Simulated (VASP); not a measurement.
# GaSb (I-4m2) in VASP: single point with PBEsol

Aim: the single point of GaSb with PBEsol.

Everything below comes from runs of VASP 6.6.1. Logs are shortened: lines on timing, memory, paths and dates and some standing lists are left out, and cuts for length are marked.

**1. The cell of the first run**

The structure is tetragonal, space group I-4m2 (No. 119). Conventional cell: a = 4.295 Å, b = 4.295 Å, c = 6.139 Å, α = 90.00°, β = 90.00°, γ = 90.00°. Within 3.5 Å of Ga (site symmetry -4m2) lie 4 Sb at 2.64 Å. Within 3.5 Å of Sb (site symmetry -4m2) lie 4 Ga at 2.64 Å.

**2. Single point, PBEsol (strained cell)**

Input file INCAR:

```
ALGO = Normal
EDIFF = 1E-6
ENCUT = 500
GGA = PS
GGA_COMPAT = False
ISIF = 2
ISMEAR = 0
LASPH = True
LCHARG = False
LREAL = False
LWAVE = False
NBANDS = 16
NELM = 120
PREC = Accurate
SIGMA = 0.1
```

Input file KPOINTS:

```
k-points
0
Gamma
  10 10 10
```

Input file POSCAR:

```
GaSb
1.0
    0.0000000000      3.0373364174      3.0696755975
    3.0373364174      0.0000000000      3.0696755975
    3.0373364174      3.0373364174      0.0000000000
Ga Sb
1 1
Direct
    0.0000000000      0.0000000000      0.0000000000
    0.2500000000      0.2500000000      0.2500000000
```

Potentials or basis: VASP PAW PBE potentials, release 64 (Ga_d, Sb).

Run with:

```console
cat potpaw_PBE.64/Ga_d/POTCAR potpaw_PBE.64/Sb/POTCAR > POTCAR
mpirun -np 1 vasp_std > vasp.out
```

OUTCAR:

```text
EDIFF = 1E-6
   ENCUT = 500
   GGA = PS
   ISIF = 2
   ISMEAR = 0
   LASPH = True
   LREAL = False
   NELM = 120
   PREC = Accurate

 ion  position               nearest neighbor table
   1  0.000  0.000  0.000-   2 2.64   2 2.64   2 2.64   2 2.64
   2  0.250  0.250  0.250-   1 2.64   1 2.64   1 2.64   1 2.64

  LATTYP: Found a body centered tetragonal cell.
 ALAT       =     4.2954423550
 C/A-ratio  =     1.4292710011

  Lattice vectors:

 A1 = (  -3.0373364174,   0.0000000000,   3.0696755975)
 A2 = (   3.0373364174,   0.0000000000,   3.0696755975)
 A3 = (   0.0000000000,   3.0373364174,  -3.0696755975)

Analysis of symmetry for initial positions (statically):
=====================================================================
 Subroutine PRICEL returns:
 Original cell was already a primitive cell.

 Routine SETGRP: Setting up the symmetry group for a
 body centered tetragonal supercell.

 Subroutine GETGRP returns: Found  8 space group operations
 (whereof  8 operations were pure point group operations)
 out of a pool of 16 trial point group operations.

The static configuration has the point symmetry D_2d.

Analysis of symmetry for dynamics (positions and initial velocities):
=====================================================================
 Subroutine PRICEL returns:
 Original cell was already a primitive cell.

 Routine SETGRP: Setting up the symmetry group for a
 body centered tetragonal supercell.

 Subroutine GETGRP returns: Found  8 space group operations
 (whereof  8 operations were pure point group operations)
 out of a pool of 16 trial point group operations.

The dynamic configuration has the point symmetry D_2d.

 Subroutine INISYM returns: Found  8 space group operations
 (whereof  8 operations are pure point group operations),
 and found     1 'primitive' translations

----------------------------------------------------------------------------------------

                                     Primitive cell

  volume of cell :      56.6380

  direct lattice vectors                    reciprocal lattice vectors
     0.000000000  3.037336417  3.069675597    -0.164617919  0.164617919  0.162883661
     3.037336417  0.000000000  3.069675597     0.164617919 -0.164617919  0.162883661
     3.037336417  3.037336417  0.000000000     0.164617919  0.164617919 -0.162883661

  length of vectors
     4.318370154  4.318370154  4.295442355     0.284128854  0.284128854  0.284128854

  position of ions in fractional coordinates (direct lattice)
     0.000000000  0.000000000  0.000000000
     0.250000000  0.250000000  0.250000000

  ion indices of the primitive-cell ions
   primitive index   ion index
                 1           1
                 2           2

----------------------------------------------------------------------------------------

 KPOINTS: k-points

Automatic generation of k-mesh.
 Grid dimensions read from file:
 generate k-points for:   10   10   10

 Generating k-lattice:

  Cartesian coordinates                     Fractional coordinates (reciprocal lattice)
    -0.016461792  0.016461792  0.016288366     0.100000000  0.000000000  0.000000000
     0.016461792 -0.016461792  0.016288366     0.000000000  0.100000000  0.000000000
     0.016461792  0.016461792 -0.016288366     0.000000000  0.000000000  0.100000000

  Length of vectors
     0.028412885  0.028412885  0.028412885

  Shift w.r.t. Gamma in fractional coordinates (k-lattice)
     0.000000000  0.000000000  0.000000000

 Subroutine IBZKPT returns following result:
 ===========================================

 Found    102 irreducible k-points:

 Following reciprocal coordinates:
            Coordinates               Weight
  0.000000  0.000000  0.000000      1.000000
  0.100000  0.000000  0.000000      8.000000
  0.200000  0.000000  0.000000      8.000000
  0.300000  0.000000  0.000000      8.000000
  0.400000  0.000000  0.000000      8.000000
  0.500000  0.000000  0.000000      4.000000
[... 16 lines left out ...]
  0.300000  0.300000  0.000000      2.000000
  0.400000  0.300000  0.000000      8.000000
 [... further k-points ...]
   k-points           NKPTS =    102   k-points in BZ     NKDIM =    102   number of bands    NBANDS=     16
   number of dos      NEDOS =    301   number of ions     NIONS =      2
   total plane-waves  NPLWV =  32768
   dimension x,y,z NGX =    32 NGY =   32 NGZ =   32
   dimension x,y,z NGXF=    64 NGYF=   64 NGZF=   64
   ions per type =               1   1
   NGX,Y,Z   is equivalent  to a cutoff of  12.32, 12.32, 12.38 a.u.
   NGXF,Y,Z  is equivalent  to a cutoff of  24.64, 24.64, 24.77 a.u.
 SYSTEM =  unknown system
   PREC   = accura    normal or accurate (medium, high low for compatibility)
   ISTART =      0    job   : 0-new  1-cont  2-samecut
   ICHARG =      2    charge: 1-file 2-atom 10-const
   ISPIN  =      1    spin polarized calculation?
   LNONCOLLINEAR =      F non collinear calculations
   LSORBIT =      F    spin-orbit coupling
   LASPH  =      T    aspherical Exc in radial PAW
   ENCUT  =  500.0 eV  36.75 Ry    6.06 a.u.   7.87  7.87  7.83*2*pi/ulx,y,z
   NELM   =    120;   NELMIN=  2; NELMDL= -5     # of ELM steps
   EDIFF  = 0.1E-05   stopping-criterion for ELM
   LREAL  =      F    real-space projection
   EDIFFG = 0.1E-04   stopping-criterion for IOM
   NSW    =      0    number of steps for IOM
   IBRION =     -1    ionic relax: 0-MD 1-quasi-New 2-CG
   NFREE  =      0    steps in history (QN), initial steepest desc. (CG)
   ISIF   =      2    stress and relaxation
   ISYM   =      2    0-nonsym 1-usesym 2-fastsym
   POTIM  = 0.5000    time-step for ionic-motion
   TEBEG  =    0.0;   TEEND  =   0.0 temperature during run
   PSTRESS=    0.0 pullay stress
   NELECT =      18.0000    total number of electrons
   NUPDOWN=      -1.0000    fix difference up-down
   EMIN   =  10.00;   EMAX   =-10.00  energy-range for DOS
   EFERMI =   0.00;   METHOD = LEGACY
   ISMEAR =     0;   SIGMA  =   0.10  broadening in eV -4-tet -1-fermi 0-gaus
   EFERMI_NEDOS =   21; number of points for ismear=-14 and -15
   IALGO  =     38    algorithm
   IMIX   =      4    mixing-type and parameters
     AMIX     =   0.40;   BMIX     =  1.00
     AMIX_MAG =   1.60;   BMIX_MAG =  1.00
  volume/ion in A,a.u.               =      28.32       191.11
  Fermi-wavevector in a.u.,A,eV,Ry     =   1.117197  2.111195 16.981813  1.248128
  Thomas-Fermi vector in A             =   2.253817
   LORBIT       =      0    0 simple, 1 ext, 2 COOP (PROOUT), +10 PAW based schemes
   GGA     = PS    functional components
   LHFCALC =     F    Hartree Fock is set to
   AEXX    =    0.0000 exact exchange contribution
   IVDW    =     0    specifies the selected vdW correction
   LEPSILON=     F    determine dielectric tensor
   LRPA    =     F    only Hartree local field effects (RPA)
 non-spin polarized calculation
 Gauss-broadening in eV      SIGMA  =   0.10
  energy-cutoff  :      500.00
  volume of cell :       56.64
 maximum number of plane-waves:      1454
   NGX = 15   NGY = 15   NGZ = 15

 number of electron      17.9999985 magnetization

 Free energy of the ion-electron system (eV)
  ---------------------------------------------------
  ext. energy  EPLUGINS =         0.00000000
  ---------------------------------------------------
  free energy    TOTEN  =        -8.15211082 eV

  energy without entropy =       -8.15194784  energy(sigma->0) =       -8.15202933

 E-fermi :   4.9126     XC(G=0):  -9.3136

 val. band max:        4.9068647928   @ k =   0.0000   0.0000   0.0000
 cond. band min:       5.2083163264   @ k =   0.5000   0.0000   0.0000
 fundamental gap:      0.3014515335
 Fermi energy:         4.9125636237

 k-point     1 :       0.0000    0.0000    0.0000
  band No.  band energies     occupation
      1     -10.1790      2.00000
      2     -10.1777      2.00000
      3     -10.1777      2.00000
      4     -10.1266      2.00000
      5     -10.1256      2.00000
      6      -6.7383      2.00000
[... 8 lines left out ...]
     15      13.3694      0.00000
     16      13.5516      0.00000

 k-point     2 :       0.1000    0.0000    0.0000
  band No.  band energies     occupation
      1     -10.1811      2.00000
      2     -10.1772      2.00000
      3     -10.1764      2.00000
      4     -10.1268      2.00000
      5     -10.1257      2.00000
      6      -6.6338      2.00000
[... 8 lines left out ...]
     15      12.7069      0.00000
     16      12.8457      0.00000

 k-point     3 :       0.2000    0.0000    0.0000
  band No.  band energies     occupation
      1     -10.1886      2.00000
      2     -10.1742      2.00000
      3     -10.1733      2.00000
      4     -10.1271      2.00000
      5     -10.1259      2.00000
      6      -6.3296      2.00000
[... 8 lines left out ...]
     15      12.3076      0.00000
     16      12.3804      0.00000

 k-point     4 :       0.3000    0.0000    0.0000
  band No.  band energies     occupation
      1     -10.1978      2.00000
      2     -10.1706      2.00000
      3     -10.1698      2.00000
      4     -10.1272      2.00000
      5     -10.1258      2.00000
      6      -5.8627      2.00000
[... 8 lines left out ...]
     15      12.6537      0.00000
     16      12.6570      0.00000

 k-point     5 :       0.4000    0.0000    0.0000
  band No.  band energies     occupation
      1     -10.2051      2.00000
      2     -10.1681      2.00000
      3     -10.1673      2.00000
      4     -10.1268      2.00000
      5     -10.1253      2.00000
      6      -5.3453      2.00000
[... 8 lines left out ...]
     15      13.6475      0.00000
     16      13.7020      0.00000

 k-point     6 :       0.5000    0.0000    0.0000
  band No.  band energies     occupation
      1     -10.2079      2.00000
      2     -10.1673      2.00000
      3     -10.1664      2.00000
      4     -10.1266      2.00000
      5     -10.1250      2.00000
      6      -5.0795      2.00000
[... 8 lines left out ...]
     15      14.6917      0.00000
     16      14.7791      0.00000

 k-point     7 :       0.1000    0.1000    0.0000
  band No.  band energies     occupation
      1     -10.1842      2.00000
      2     -10.1753      2.00000
      3     -10.1753      2.00000
      4     -10.1264      2.00000
      5     -10.1263      2.00000
      6      -6.6004      2.00000
[... 8 lines left out ...]
     15      11.8372      0.00000
     16      13.6784      0.00000

 k-point     8 :       0.2000    0.1000    0.0000
  band No.  band energies     occupation
      1     -10.1903      2.00000
      2     -10.1729      2.00000
      3     -10.1722      2.00000
      4     -10.1273      2.00000
      5     -10.1260      2.00000
      6      -6.3631      2.00000
[... 8 lines left out ...]
     15      12.2064      0.00000
     16      13.2990      0.00000

 k-point     9 :       0.3000    0.1000    0.0000
  band No.  band energies     occupation
      1     -10.1980      2.00000
      2     -10.1702      2.00000
      3     -10.1686      2.00000
      4     -10.1277      2.00000
      5     -10.1260      2.00000
      6      -5.9470      2.00000
[... 8 lines left out ...]
     15      12.7316      0.00000
     16      13.3442      0.00000
[... 172 lines left out ...]
 k-point    19 :       0.5000    0.2000    0.0000
  band No.  band energies     occupation
      1     -10.2125      2.00000
      2     -10.1635      2.00000
      3     -10.1611      2.00000
      4     -10.1294      2.00000
      5     -10.1257      2.00000
      6      -4.8917      2.00000
[... 8 lines left out ...]
     15      14.7253      0.00000
     16      14.8115      0.00000

 k-point    20 :      -0.4000    0.2000    0.0000
  band No.  band energies     occupation
      1     -10.2120      2.00000
      2     -10.1639      2.00000
      3     -10.1619      2.00000
      4     -10.1277      2.00000
      5     -10.1271      2.00000
      6      -4.8067      2.00000
[... 8 lines left out ...]
     15      13.2737      0.00000
     16      14.2531      0.00000

 k-point    21 :      -0.3000    0.2000    0.0000
  band No.  band energies     occupation
      1     -10.2079      2.00000
      2     -10.1652      2.00000
      3     -10.1646      2.00000
      4     -10.1284      2.00000
      5     -10.1262      2.00000
      6      -5.1905      2.00000
[... 8 lines left out ...]
     15      13.2800      0.00000
     16      14.8307      0.00000

 k-point    22 :      -0.2000    0.2000    0.0000
  band No.  band energies     occupation
      1     -10.2013      2.00000
      2     -10.1684      2.00000
      3     -10.1675      2.00000
      4     -10.1289      2.00000
      5     -10.1254      2.00000
      6      -5.6928      2.00000
[... 8 lines left out ...]
     15      13.5736      0.00000
     16      14.1764      0.00000

 k-point    23 :       0.3000    0.3000    0.0000
  band No.  band energies     occupation
      1     -10.2111      2.00000
      2     -10.1610      2.00000
      3     -10.1610      2.00000
      4     -10.1330      2.00000
      5     -10.1240      2.00000
      6      -5.5505      2.00000
[... 8 lines left out ...]
     15      14.6939      0.00000
     16      14.7277      0.00000

 k-point    24 :       0.4000    0.3000    0.0000
  band No.  band energies     occupation
      1     -10.2164      2.00000
      2     -10.1584      2.00000
      3     -10.1578      2.00000
      4     -10.1341      2.00000
      5     -10.1238      2.00000
      6      -5.1180      2.00000
[... 8 lines left out ...]
     15      15.1973      0.00000
     16      15.2392      0.00000

 [... further k-points ...]

------------------------ aborting loop because EDIFF is reached ----------------------------------------

  FORCE on cell =-STRESS in cart. coord.  units (eV):
  Direction    XX          YY          ZZ          XY          YZ          ZX
  --------------------------------------------------------------------------------------
  -------------------------------------------------------------------------------------
  Total        0.2255236      0.2255236      0.0575408      0.0000000     -0.0000000      0.0000000
  in kB        6.3796131      6.3796131      1.6277140      0.0000000     -0.0000000      0.0000000
  external PRESSURE =       4.7956467 kB  Pullay stress =       0.0000000 kB

 VOLUME and BASIS-vectors are now :
 -----------------------------------------------------------------------------
  energy-cutoff  :      500.00
  volume of cell :       56.64
      direct lattice vectors                 reciprocal lattice vectors
     0.000000000  3.037336417  3.069675597    -0.164617919  0.164617919  0.162883661
     3.037336417  0.000000000  3.069675597     0.164617919 -0.164617919  0.162883661
     3.037336417  3.037336417  0.000000000     0.164617919  0.164617919 -0.162883661

 POSITION                                       TOTAL-FORCE (eV/Angst)
 -----------------------------------------------------------------------------------
      0.00000      0.00000      0.00000         0.000000      0.000000      0.000000
      1.51867      1.51867      1.53484        -0.000000     -0.000000     -0.000000
 -----------------------------------------------------------------------------------
    total drift:                               -0.000000     -0.000000      0.000001

  FREE ENERGIE OF THE ION-ELECTRON SYSTEM (eV)
  ---------------------------------------------------
  free  energy   TOTEN  =        -8.1521108153 eV

  energy  without entropy=       -8.1519478389  energy(sigma->0) =       -8.15202933
```

It took 91 s on 1 thread of Intel Xeon 8481C, shared host; peak memory 0.24 GiB.

What came out:

```yaml
Free_energy: -8.1521 eV
Pressure: 0.5 GPa
Band_gap_on_the_k_mesh: 0.05 eV
```

Stress tensor (GPa, compression positive):
```
0.64 0.00 0.00
0.00 0.64 0.00
0.00 0.00 0.16
```

Caveat: the cell differs from its parent crystal (strained cell); the smearing spreads over this small gap; semilocal functionals underestimate gaps, and a narrow one can read as zero; the PAW data sets were made with another functional, which shifts forces and pressure a little; spin-orbit coupling is left out, which moves the levels of the heavy elements. A k mesh can miss the band edges.

The gap in the log of VASP goes by the Fermi energy; the results here count the filled bands.